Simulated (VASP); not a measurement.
# PbS (Fm-3m) in VASP: notebook

The runs below take PbS through single point, with PBE.

Program: VASP 6.6.1. These are calculated values, not measurements. Logs are shortened: lines on timing, memory, paths and dates and some standing lists are left out, and cuts for length are marked.

## (1) The cell of the first run

Symmetry: Fm-3m, No. 225, cubic system. The conventional cell has a = 6.009 Å, b = 6.009 Å, c = 6.009 Å, α = 90.00°, β = 90.00°, γ = 90.00°. Within 4.0 Å of Pb (site symmetry m-3m) lie 6 S at 3.00 Å. S (site symmetry m-3m) has 6 Pb at 3.00 Å within 4.0 Å.

## (2) Single point, PBE

Contents of INCAR:

```
ALGO     = Normal         # electronic algorithm
EDIFF    = 1E-6           # SCF threshold, eV
ENCUT    = 500            # plane-wave cutoff, eV
GGA      = PE             # functional
GGA_COMPAT= F            
ISIF     = 2              # what is computed and relaxed
ISMEAR   = 0              # smearing method
LASPH    = T              # aspherical terms in the spheres
LCHARG   = F              # write CHGCAR
LREAL    = F              # projectors in reciprocal space
LWAVE    = F              # write WAVECAR
NBANDS   = 28             # bands
NELM     = 120            # most SCF steps
PREC     = Accurate       # precision mode
SIGMA    = 0.1            # smearing width, eV
```

Contents of KPOINTS:

```
k-points
0
Gamma
  4 4 4
```

Contents of POSCAR:

```
PbS
1.0
    4.2490181373      0.0000000000      0.0000000000
    0.0000000000      4.2490181373      0.0000000000
    0.0000000000      0.0000000000      6.0090190766
Pb S
2 2
Direct
    0.0000000000      0.0000000000      0.0000000000
    0.5000000000      0.5000000000      0.5000000000
    0.5000000000      0.5000000000      0.0000000000
    0.0000000000      0.0000000000      0.5000000000
```

Potentials or basis: VASP PAW PBE potentials, release 64 (Pb_d, S).

On the command line:

```console
$ cat potpaw_PBE.64/Pb_d/POTCAR potpaw_PBE.64/S/POTCAR > POTCAR
$ mpirun -np 1 vasp_std > vasp.out
```

OUTCAR:

```text
EDIFF = 1E-6
   ENCUT = 500
   GGA = PE
   ISIF = 2
   ISMEAR = 0
   LASPH = T
   LREAL = F
   NELM = 120
   PREC = Accurate

 ion  position               nearest neighbor table
   1  0.000  0.000  0.000-   3 3.00   3 3.00   3 3.00   3 3.00   4 3.00   4 3.00
   2  0.500  0.500  0.500-   4 3.00   4 3.00   4 3.00   4 3.00   3 3.00   3 3.00
   3  0.500  0.500  0.000-   1 3.00   1 3.00   1 3.00   1 3.00   2 3.00   2 3.00
   4  0.000  0.000  0.500-   2 3.00   2 3.00   2 3.00   2 3.00   1 3.00   1 3.00

  LATTYP: Found a simple tetragonal cell.
 ALAT       =     4.2490181373
 C/A-ratio  =     1.4142135624

  Lattice vectors:

 A1 = (   4.2490181373,   0.0000000000,   0.0000000000)
 A2 = (   0.0000000000,   4.2490181373,   0.0000000000)
 A3 = (   0.0000000000,   0.0000000000,   6.0090190766)

Analysis of symmetry for initial positions (statically):
=====================================================================
 Subroutine PRICEL returns following result:

  LATTYP: Found a face centered cubic cell.
 ALAT       =     6.0090190766

  Lattice vectors:

 A1 = (  -2.1245090686,  -2.1245090686,  -3.0045095383)
 A2 = (   2.1245090687,  -2.1245090687,  -3.0045095383)
 A3 = (   0.0000000000,  -4.2490181373,   0.0000000000)

   2 primitive cells build up your supercell.

 Routine SETGRP: Setting up the symmetry group for a
 simple tetragonal supercell.

 Subroutine GETGRP returns: Found 16 space group operations
 (whereof 16 operations were pure point group operations)
 out of a pool of 16 trial point group operations.

The static configuration has the point symmetry D_4h.

Analysis of symmetry for dynamics (positions and initial velocities):
=====================================================================
 Subroutine PRICEL returns following result:

  LATTYP: Found a face centered cubic cell.
 ALAT       =     6.0090190766

  Lattice vectors:

 A1 = (  -2.1245090686,  -2.1245090686,  -3.0045095383)
 A2 = (   2.1245090687,  -2.1245090687,  -3.0045095383)
 A3 = (   0.0000000000,  -4.2490181373,   0.0000000000)

   2 primitive cells build up your supercell.

 Routine SETGRP: Setting up the symmetry group for a
 simple tetragonal supercell.

 Subroutine GETGRP returns: Found 16 space group operations
 (whereof 16 operations were pure point group operations)
 out of a pool of 16 trial point group operations.

The dynamic configuration has the point symmetry D_4h.

 Subroutine INISYM returns: Found 16 space group operations
 (whereof 16 operations are pure point group operations),
 and found     2 'primitive' translations

----------------------------------------------------------------------------------------

                                     Primitive cell

  volume of cell :      54.2439

  direct lattice vectors                    reciprocal lattice vectors
    -2.124509069 -2.124509069 -3.004509538    -0.235348489  0.000000000 -0.166416513
     2.124509069 -2.124509069 -3.004509538     0.235348489  0.000000000 -0.166416513
     0.000000000 -4.249018137  0.000000000    -0.000000000 -0.235348489  0.166416513

  length of vectors
     4.249018137  4.249018137  4.249018137     0.288241855  0.288241855  0.288241855

  position of ions in fractional coordinates (direct lattice)
     0.000000000  0.000000000  0.000000000
     0.500000000  0.500000000  0.500000000

  ion indices of the primitive-cell ions
   primitive index   ion index
                 1           1
                 2           4

----------------------------------------------------------------------------------------

 KPOINTS: k-points

Automatic generation of k-mesh.
 Grid dimensions read from file:
 generate k-points for:    4    4    4

 Generating k-lattice:

  Cartesian coordinates                     Fractional coordinates (reciprocal lattice)
     0.058837122  0.000000000  0.000000000     0.250000000  0.000000000  0.000000000
     0.000000000  0.058837122  0.000000000     0.000000000  0.250000000  0.000000000
     0.000000000  0.000000000  0.041604128     0.000000000  0.000000000  0.250000000

  Length of vectors
     0.058837122  0.058837122  0.041604128

  Shift w.r.t. Gamma in fractional coordinates (k-lattice)
     0.000000000  0.000000000  0.000000000

 Subroutine IBZKPT returns following result:
 ===========================================

 Found     18 irreducible k-points:

 Following reciprocal coordinates:
            Coordinates               Weight
  0.000000  0.000000  0.000000      1.000000
  0.250000  0.000000  0.000000      4.000000
  0.500000  0.000000  0.000000      2.000000
  0.250000  0.250000  0.000000      4.000000
  0.500000  0.250000  0.000000      4.000000
  0.500000  0.500000  0.000000      1.000000
[... 10 lines left out ...]
  0.500000  0.250000  0.500000      4.000000
  0.500000  0.500000  0.500000      1.000000
   k-points           NKPTS =     18   k-points in BZ     NKDIM =     18   number of bands    NBANDS=     28
   number of dos      NEDOS =    301   number of ions     NIONS =      4
   total plane-waves  NPLWV =  49152
   dimension x,y,z NGX =    32 NGY =   32 NGZ =   48
   dimension x,y,z NGXF=    64 NGYF=   64 NGZF=   96
   ions per type =               2   2
   NGX,Y,Z   is equivalent  to a cutoff of  12.52, 12.52, 13.28 a.u.
   NGXF,Y,Z  is equivalent  to a cutoff of  25.04, 25.04, 26.56 a.u.
 SYSTEM =  unknown system
   PREC   = accura    normal or accurate (medium, high low for compatibility)
   ISTART =      0    job   : 0-new  1-cont  2-samecut
   ICHARG =      2    charge: 1-file 2-atom 10-const
   ISPIN  =      1    spin polarized calculation?
   LNONCOLLINEAR =      F non collinear calculations
   LSORBIT =      F    spin-orbit coupling
   LASPH  =      T    aspherical Exc in radial PAW
   ENCUT  =  500.0 eV  36.75 Ry    6.06 a.u.   7.75  7.75 10.96*2*pi/ulx,y,z
   NELM   =    120;   NELMIN=  2; NELMDL= -5     # of ELM steps
   EDIFF  = 0.1E-05   stopping-criterion for ELM
   LREAL  =      F    real-space projection
[... 7 lines left out ...]
   TEBEG  =    0.0;   TEEND  =   0.0 temperature during run
   PSTRESS=    0.0 pullay stress
   NELECT =      40.0000    total number of electrons
   NUPDOWN=      -1.0000    fix difference up-down
   EMIN   =  10.00;   EMAX   =-10.00  energy-range for DOS
   EFERMI =   0.00;   METHOD = LEGACY
   ISMEAR =     0;   SIGMA  =   0.10  broadening in eV -4-tet -1-fermi 0-gaus
   EFERMI_NEDOS =   21; number of points for ismear=-14 and -15
   IALGO  =     38    algorithm
   IMIX   =      4    mixing-type and parameters
     AMIX     =   0.40;   BMIX     =  1.00
     AMIX_MAG =   1.60;   BMIX_MAG =  1.00
  volume/ion in A,a.u.               =      27.12       183.03
  Fermi-wavevector in a.u.,A,eV,Ry     =   1.173909  2.218367 18.749689  1.378063
  Thomas-Fermi vector in A             =   2.310315
   LORBIT       =      0    0 simple, 1 ext, 2 COOP (PROOUT), +10 PAW based schemes
   GGA     = PE    functional components
   LHFCALC =     F    Hartree Fock is set to
   AEXX    =    0.0000 exact exchange contribution
   IVDW    =     0    specifies the selected vdW correction
   LEPSILON=     F    determine dielectric tensor
   LRPA    =     F    only Hartree local field effects (RPA)
 non-spin polarized calculation
 Gauss-broadening in eV      SIGMA  =   0.10
  energy-cutoff  :      500.00
  volume of cell :      108.49
 maximum number of plane-waves:      2773
 NGX is ok and might be reduce to    32

 number of electron      40.0000011 magnetization

 Free energy of the ion-electron system (eV)
  ---------------------------------------------------
  ext. energy  EPLUGINS =         0.00000000
  ---------------------------------------------------
  free energy    TOTEN  =       -17.50890241 eV

  energy without entropy =      -17.50888800  energy(sigma->0) =      -17.50889521

 E-fermi :   5.5314     XC(G=0):  -9.4999

 val. band max:        5.2825452300   @ k =   0.5000   0.0000   0.5000
 cond. band min:       5.7802602059   @ k =   0.5000   0.0000   0.5000
 fundamental gap:      0.4977149759
 Fermi energy:         5.5314027327

 k-point     1 :       0.0000    0.0000    0.0000
  band No.  band energies     occupation
      1     -11.5538      2.00000
      2     -11.4669      2.00000
      3     -11.4459      2.00000
      4     -11.4459      2.00000
      5     -11.4455      2.00000
      6     -11.4286      2.00000
[... 20 lines left out ...]
     27      10.8565      0.00000
     28      12.1486      0.00000

 k-point     2 :       0.2500    0.0000    0.0000
  band No.  band energies     occupation
      1     -11.5211      2.00000
      2     -11.4476      2.00000
      3     -11.4449      2.00000
      4     -11.4424      2.00000
      5     -11.4376      2.00000
      6     -11.4372      2.00000
[... 20 lines left out ...]
     27      11.5720      0.00000
     28      12.3970      0.00000

 k-point     3 :       0.5000    0.0000    0.0000
  band No.  band energies     occupation
      1     -11.4688      2.00000
      2     -11.4688      2.00000
      3     -11.4416      2.00000
      4     -11.4416      2.00000
      5     -11.4332      2.00000
      6     -11.4332      2.00000
[... 20 lines left out ...]
     27      13.6986      0.00000
     28      13.6986      0.00000

 k-point     4 :       0.2500    0.2500    0.0000
  band No.  band energies     occupation
      1     -11.5173      2.00000
      2     -11.4756      2.00000
      3     -11.4566      2.00000
      4     -11.4314      2.00000
      5     -11.4310      2.00000
      6     -11.4265      2.00000
[... 392 lines left out ...]
     27      13.6979      0.00000
     28      13.6979      0.00000

 k-point    17 :       0.5000    0.2500    0.5000
  band No.  band energies     occupation
      1     -11.4848      2.00000
      2     -11.4848      2.00000
      3     -11.4441      2.00000
      4     -11.4441      2.00000
      5     -11.4307      2.00000
      6     -11.4307      2.00000
[... 20 lines left out ...]
     27      13.3380      0.00000
     28      13.3380      0.00000

 k-point    18 :       0.5000    0.5000    0.5000
  band No.  band energies     occupation
      1     -11.5170      2.00000
      2     -11.5170      2.00000
      3     -11.4314      2.00000
      4     -11.4314      2.00000
      5     -11.4314      2.00000
      6     -11.4314      2.00000
[... 20 lines left out ...]
     27      13.4253      0.00000
     28      13.4253      0.00000

------------------------ aborting loop because EDIFF is reached ----------------------------------------

  FORCE on cell =-STRESS in cart. coord.  units (eV):
  Direction    XX          YY          ZZ          XY          YZ          ZX
  --------------------------------------------------------------------------------------
  -------------------------------------------------------------------------------------
  Total        0.0406040      0.0406040      0.0053192      0.0000000      0.0000000     -0.0000000
  in kB        0.5996508      0.5996508      0.0785550      0.0000000      0.0000000     -0.0000000
  external PRESSURE =       0.4259522 kB  Pullay stress =       0.0000000 kB

 VOLUME and BASIS-vectors are now :
 -----------------------------------------------------------------------------
  energy-cutoff  :      500.00
  volume of cell :      108.49
      direct lattice vectors                 reciprocal lattice vectors
     4.249018137  0.000000000  0.000000000     0.235348489  0.000000000  0.000000000
     0.000000000  4.249018137  0.000000000     0.000000000  0.235348489  0.000000000
     0.000000000  0.000000000  6.009019077     0.000000000  0.000000000  0.166416513

 POSITION                                       TOTAL-FORCE (eV/Angst)
 -----------------------------------------------------------------------------------
      0.00000      0.00000      0.00000        -0.000000     -0.000000     -0.000000
      2.12451      2.12451      3.00451         0.000000     -0.000000      0.000000
      2.12451      2.12451      0.00000         0.000000      0.000000     -0.000000
      0.00000      0.00000      3.00451        -0.000000     -0.000000     -0.000000
 -----------------------------------------------------------------------------------
    total drift:                                0.000000      0.000000     -0.000000

  FREE ENERGIE OF THE ION-ELECTRON SYSTEM (eV)
  ---------------------------------------------------
  free  energy   TOTEN  =       -17.5089024139 eV

  energy  without entropy=      -17.5088880012  energy(sigma->0) =      -17.50889521
```

It took 45 s on 1 thread of Intel Xeon (Emerald Rapids), shared host; peak memory 0.22 GiB.

What came out:

| Item | Value |
| --- | --- |
| Free energy | -17.5089 eV |
| Pressure | 0.0 GPa |
| Band gap on the k mesh | 0.50 eV |

Caveat: spin-orbit coupling is left out, which moves the levels of the heavy elements. A k mesh can miss the band edges.

[end of part 1 of 2]
